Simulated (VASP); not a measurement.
# Be2ZnSO3 in VASP: a series of runs, part 2 of 2

VASP 6.6.1. Earlier steps stand in the parts before.

## 3. Single point, PBE

This run uses another cell than the first one, of 10.14 Å³/atom.

Contents of INCAR:

```
SYSTEM = Be2ZnSO3
  PREC = Accurate
  ENCUT = 600
  EDIFF = 1E-6
  ISMEAR = 0
  SIGMA = 0.2
  LREAL = .False.
  LASPH = .True.
  NELM = 120
  ALGO = Normal
  ISIF = 2
  LWAVE = .False.
  LCHARG = .False.
  GGA = PE
  NBANDS = 29
  GGA_COMPAT = .False.
```

Contents of KPOINTS:

```
Automatic mesh
0
Gamma
  4 4 4
  0 0 0
```

Contents of POSCAR:

```
Be2ZnSO3
1.0
    2.6257065918      1.5159524063      2.9726842356
   -2.6257065918      1.5159524063      2.9726842356
    0.0000000000     -3.0319048164      2.9726842336
Be Zn S O
2 1 1 3
Direct
    0.2554399986      0.2554399986      0.2554399986
    0.7445600014      0.7445600014      0.7445600014
    0.5000000000      0.5000000000      0.5000000000
    0.0000000000      0.0000000000      0.0000000000
    0.5000000000      0.5000000000      0.0000000000
    0.0000000000      0.5000000000      0.5000000000
    0.5000000000      0.0000000000      0.5000000000
```

Potentials or basis: VASP PAW PBE potentials, release 64 (Be, Zn, S, O).

Run with:

```console
cat potpaw_PBE.64/Be/POTCAR potpaw_PBE.64/Zn/POTCAR potpaw_PBE.64/S/POTCAR potpaw_PBE.64/O/POTCAR > POTCAR
mpirun -np 1 vasp_std > vasp.out
```

OUTCAR:

```text
SYSTEM = Be2ZnSO3
   PREC = Accurate
   ENCUT = 600
   EDIFF = 1E-6
   ISMEAR = 0
   LREAL = .False.
   LASPH = .True.
   NELM = 120
   ISIF = 2
   GGA = PE

 ion  position               nearest neighbor table
   1  0.255  0.255  0.255-   5 1.67   6 1.67   7 1.67   3 2.18   4 2.28
   2  0.745  0.745  0.745-   5 1.67   6 1.67   7 1.67   3 2.18   4 2.28
   3  0.500  0.500  0.500-   5 2.12   5 2.12   7 2.12   6 2.12   7 2.12   6 2.12   1 2.18   2 2.18

   4  0.000  0.000  0.000-   1 2.28   2 2.28
   5  0.500  0.500  0.000-   1 1.67   2 1.67   3 2.12   3 2.12
   6  0.000  0.500  0.500-   1 1.67   2 1.67   3 2.12   3 2.12
   7  0.500  0.000  0.500-   1 1.67   2 1.67   3 2.12   3 2.12
[... 613 lines left out ...]
  Total        0.1529855      0.1529855      0.1894396      0.0000000     -0.0000000      0.0000000
  in kB        3.4524629      3.4524629      4.2751333      0.0000000     -0.0000000      0.0000000
  external PRESSURE =       3.7266864 kB  Pullay stress =       0.0000000 kB

 VOLUME and BASIS-vectors are now :
 -----------------------------------------------------------------------------
  energy-cutoff  :      600.00
  volume of cell :       71.00
      direct lattice vectors                 reciprocal lattice vectors
     2.625706592  1.515952406  2.972684236     0.190424932  0.109941886  0.112132103
    -2.625706592  1.515952406  2.972684236    -0.190424932  0.109941886  0.112132103
     0.000000000 -3.031904816  2.972684234     0.000000000 -0.219883772  0.112132102

 POSITION                                       TOTAL-FORCE (eV/Angst)
 -----------------------------------------------------------------------------------
      0.00000     -0.00000      2.27803        -0.000000      0.000000     -0.061168
      0.00000     -0.00000      6.64003        -0.000000     -0.000000      0.061168
      0.00000     -0.00000      4.45903         0.000000     -0.000000     -0.000000
      0.00000      0.00000      0.00000        -0.000000     -0.000000      0.000000
      0.00000      1.51595      2.97268        -0.000000     -0.000000     -0.000000
     -1.31285     -0.75798      2.97268        -0.000000     -0.000000     -0.000000
      1.31285     -0.75798      2.97268         0.000000     -0.000000      0.000000
 -----------------------------------------------------------------------------------
    total drift:                               -0.000000     -0.000000      0.000000

  FREE ENERGIE OF THE ION-ELECTRON SYSTEM (eV)
  ---------------------------------------------------
  free  energy   TOTEN  =       -35.8610175934 eV

  energy  without entropy=      -35.8009309060  energy(sigma->0) =      -35.83097425
```

Run time: 28 s. Hardware: 1 thread of Intel Xeon 8481C, shared host; peak memory 0.21 GiB.

What came out:

```
Free energy            : -35.8610 eV
Pressure               : 0.4 GPa
Largest force          : 0.061 eV/Å
Band gap on the k mesh : zero (bands 20 and 21 overlap by 0.96 eV)
```

Forces on the atoms (eV/Å):
```
Be   0.000  0.000 -0.061
Be   0.000  0.000  0.061
Zn   0.000  0.000  0.000
S    0.000  0.000  0.000
O    0.000  0.000  0.000
O    0.000  0.000  0.000
O    0.000  0.000  0.000
```

Caveat: the k points lie up to 0.39 Å⁻¹ apart, too coarse for converged energies and pressures of a metal.

## 4. Single point, PBE

Contents of INCAR:

```
SYSTEM = Be2ZnSO3
ALGO = Normal
EDIFF = 1E-6
ENCUT = 600
GGA = PE
GGA_COMPAT = .FALSE.
ISIF = 2
ISMEAR = 0
LASPH = .TRUE.
LCHARG = .FALSE.
LREAL = .FALSE.
LWAVE = .FALSE.
NBANDS = 29
NELM = 120
PREC = Accurate
SIGMA = 0.2
```

Contents of KPOINTS:

```
k-points
0
G
  4 4 4
  0 0 0
```

Contents of POSCAR:

```
Be2ZnSO3
1.0
    2.5897542084      1.4951952893      4.9052346888
   -2.5897542084      1.4951952893      4.9052346888
    0.0000000000     -2.9903905787      4.9052346888
Be Zn S O
2 1 1 3
Direct
    0.6445965967      0.6445965967      0.6445965967
    0.9667117245      0.9667117245      0.9667117245
    0.3046162021      0.3046162021      0.3046162021
    0.8061737453      0.8061737453      0.8061737453
    0.8054459155      0.3051869004      0.8054459155
    0.8054459155      0.8054459155      0.3051869004
    0.3051869004      0.8054459155      0.8054459155
```

Run with:

```console
cat potpaw_PBE.64/Be/POTCAR potpaw_PBE.64/Zn/POTCAR potpaw_PBE.64/S/POTCAR potpaw_PBE.64/O/POTCAR > POTCAR
mpirun -np 1 vasp_std > vasp.out
```

Wall time 64 s (1 thread of Intel Xeon (Emerald Rapids), shared host); peak memory 0.34 GiB.

Results (log left out):

* Free energy: -34.6484 eV
* Pressure: -0.3 GPa
* Largest force: 0.066 eV/Å
* Band gap on the k mesh: zero (bands 20 and 21 overlap by 0.92 eV)

Forces in eV/Å, atoms in the order of the input:
```
Be   0.000  0.000 -0.027
Be   0.000  0.000  0.035
Zn   0.000  0.000  0.009
S    0.000  0.000 -0.066
O   -0.047  0.027  0.016
O    0.000 -0.054  0.016
O    0.047  0.027  0.016
```

Stress tensor (GPa, compression positive):
```
-0.49  0.00  0.00
 0.00 -0.49  0.00
 0.00  0.00  0.22
```

Levels at points of the mesh, in eV from the Fermi level:
```csv
k point,band 16,band 17,band 18,band 19,band 20,band 21,band 22,band 23,band 24,band 25
"(0.00, 0.00, 0.00)",-2.03,-2.03,-0.82,-0.59,0.35,0.35,0.79,5.38,5.55,8.22
"(0.50, 0.00, 0.00)",-2.28,-2.22,-1.02,-0.82,0.32,0.57,1.80,4.09,5.75,7.74
"(0.50, 0.50, 0.00)",-2.66,-1.64,-1.27,-1.01,-0.53,0.37,1.65,4.97,6.20,7.63
"(0.50, 0.50, 0.50)",-1.95,-1.59,-1.59,-0.59,-0.57,-0.57,-0.44,4.00,7.66,7.91
```

Caveat: the k points lie up to 0.37 Å⁻¹ apart, too coarse for converged energies and pressures of a metal.

## 5. The runs side by side

```csv
cell,gap on the mesh (eV),pressure (GPa),largest force (eV/Å)
"a = 5.753 Å, angles 53.4°, 7 atoms, atomic positions A",none,-0.1,0.04
"a = 4.246 Å, angles 76.4°, 7 atoms, atomic positions B",none,0.4,0.06
"a = 5.745 Å, angles 53.6°, 7 atoms, atomic positions C",none,-0.3,0.07
```

Alike in all rows: task single point; level PBE; potentials or basis VASP PAW PBE potentials, release 64 (Be, Zn, S, O); no spin polarisation; k mesh 4 × 4 × 4; cutoff (eV) 600; smearing gaussian 0.2 eV.

Caveats: all runs use coarse meshes.

Total energies depend on the potentials used, so only differences within one code and one set of settings carry meaning.
